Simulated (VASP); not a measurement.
Here is a VASP 6.6.1 calculation.

File POSCAR:

```
BiP
1.0
    0.0000000000      2.8972220000      2.8972220000
    2.8972220000      0.0000000000      2.8972220000
    2.8972220000      2.8972220000      0.0000000000
Bi P
1 1
Direct
    0.0000000000      0.0000000000      0.0000000000
    0.5000000000      0.5000000000      0.5000000000
```

INCAR.step1

```
PREC     = Accurate       # precision mode
ENCUT    = 550            # plane-wave cutoff, eV
ISMEAR   = -1             # smearing method
SIGMA    = 0.0112         # smearing width, eV
LREAL    = False          # projectors in reciprocal space
LASPH    = True           # aspherical terms in the spheres
NELM     = 120            # most SCF steps
NBANDS   = 17             # bands
GGA      = PE             # functional
ALGO     = Normal         # electronic algorithm
EDIFF    = 1E-5           # SCF threshold, eV
LWAVE    = True           # write WAVECAR
LCHARG   = False          # write CHGCAR
GGA_COMPAT= False
```

File INCAR.step2:

```
PREC     = Accurate       # precision mode
ENCUT    = 550            # plane-wave cutoff, eV
EDIFF    = 1E-6           # SCF threshold, eV
ISMEAR   = -1             # smearing method
SIGMA    = 0.0112         # smearing width, eV
LREAL    = False          # projectors in reciprocal space
LASPH    = True           # aspherical terms in the spheres
NELM     = 120            # most SCF steps
ALGO     = Normal         # electronic algorithm
ISIF     = 2              # what is computed and relaxed
LWAVE    = False          # write WAVECAR
LCHARG   = True           # write CHGCAR
METAGGA  = R2SCAN         # meta-GGA
LMIXTAU  = True         
LELF     = True           # ELF
LVHAR    = True         
NBANDS   = 17             # bands
ISTART   = 1            
GGA_COMPAT= False
```

The input KPOINTS:

```
Automatic mesh
0
Gamma
  8 8 8
```

Potentials or basis: VASP PAW PBE potentials, release 64 (Bi_d, P).

Command:

```sh
$ cat potpaw_PBE.64/Bi_d/POTCAR potpaw_PBE.64/P/POTCAR > POTCAR
$ cp INCAR.step1 INCAR
$ mpirun -np 1 vasp_std > vasp.out
$ cp INCAR.step2 INCAR
$ mpirun -np 1 vasp_std > vasp.out
```

(1) Estimate the pressure.

(2) Estimate the band gap on the k mesh.

Answers

(1) 1.1 GPa.

(2) zero (filled and empty bands touch).

Caveat: the PAW data sets were made with another functional, which shifts forces and pressure a little; spin-orbit coupling is left out, which moves the levels of the heavy elements.

The r2SCAN single point behind this (2 atoms in its input) needed 58 s on one MPI rank of Intel Xeon 8481C. The host was shared, so the time is rough.
